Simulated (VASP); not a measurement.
Set up this calculation in VASP 6.6.1, as the native input.

| Property | Result |
| --- | --- |
| Task | single point |
| Functional | PBE |
| Potentials or basis | VASP PAW PBE potentials, release 64 (K_sv, F) |
| Cutoff | 520 eV |
| k mesh | 8 × 8 × 8 |
| Occupations | gaussian, width 0.05 eV |
| Spin | no spin polarisation |
| Dipole correction | no |
| Further INCAR settings | ALGO = Normal; EDIFF = 1e-06; NBANDS = 15 |

The structure of KF lies in POSCAR:

```
KF
1.0
   -0.1140260218      2.6402257129      2.6402257129
    2.6402257129     -0.1140260218      2.6402257129
    2.6402257129      2.6402257129     -0.1140260218
K F
1 1
Direct
    0.0000000000      0.0000000000      0.0000000000
    0.5000000000      0.5000000000      0.5000000000
```

One way to write it, as run:

INCAR

```
  PREC = Accurate
  ENCUT = 520
  EDIFF = 1E-6
  ISMEAR = 0
  SIGMA = 0.05
  LREAL = F
  LASPH = T
  NELM = 60
  ALGO = Normal
  ISIF = 2
  LWAVE = F
  LCHARG = F
  GGA = PE
  NBANDS = 15
```

KPOINTS

```
regular mesh
0
Gamma
  8 8 8
```

Potentials or basis: VASP PAW PBE potentials, release 64 (K_sv, F).

Launch:

```sh
$ cat potpaw_PBE.64/K_sv/POTCAR potpaw_PBE.64/F/POTCAR > POTCAR
$ mpirun -np 1 vasp_std > vasp.out
```

It gave:

The pressure is 0.4 GPa. The band gap on the k mesh is 5.97 eV.

Wall time 25 s on 1 thread of Intel(R) Xeon(R) Platinum 8259CL CPU @ 2.50GHz (Skylake/Cascade Lake), with other jobs on the host, peak memory 0.18 GiB.
